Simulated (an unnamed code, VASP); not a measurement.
# Two plane-wave programs on Cd2SO

```
O Cd S
1.0
     3.95777    0.00000    0.00000
     0.00000    3.95777    0.00000
     0.00000    0.00000    5.34040
O Cd S
1 2 1
Direct
  0.00000 0.00000 0.00000
  0.00000 0.50000 0.79685
  0.50000 0.00000 0.20315
  0.50000 0.50000 0.50000
```

Alike in both runs: task single point; functional r2SCAN; k mesh 6 × 6 × 4; occupations fermi-dirac, width 0.02 eV; no spin polarisation.

```csv
,VASP,unnamed code
version,VASP 6.6.1,unnamed code
potentials or method,"VASP PAW PBE potentials, release 64 (O, Cd_sv_GW, S)","plane waves, PAW"
plane-wave cutoff (eV),770,500
valence electrons in the cell,52,52
```

The unnamed code gave:

- pressure (GPa): -2.3
- rms of the force components (eV/Å): 0.010

Question: What did VASP give for the same quantities?

Answer: Pressure (GPa): -2.5; rms of the force components (eV/Å): 0.013.

VASP's potentials were made for PBE, not for r2SCAN. The functional is the same, so the differences come from potentials, cutoffs and numerics.

Cost of the runs:

|  | VASP | unnamed code |
| --- | --- | --- |
| wall time | not given | 8.4 s |
| run on | 1 core | 2 threads |
| processor | Intel Xeon Platinum 8259CL (Skylake/Cascade Lake) | Arm Neoverse V1 |
| launch command | `mpirun -np 1 vasp_std > vasp.out` | `dft run input.yaml --threads 2 --pin off --max-ram 2764MiB --backend cpu --events-out ev --progress --plain --runs-dir out` |

Each time is that of a single run on a shared host, so it is rough. A run may also have computed things that aren't shown. The unnamed code was a development build.
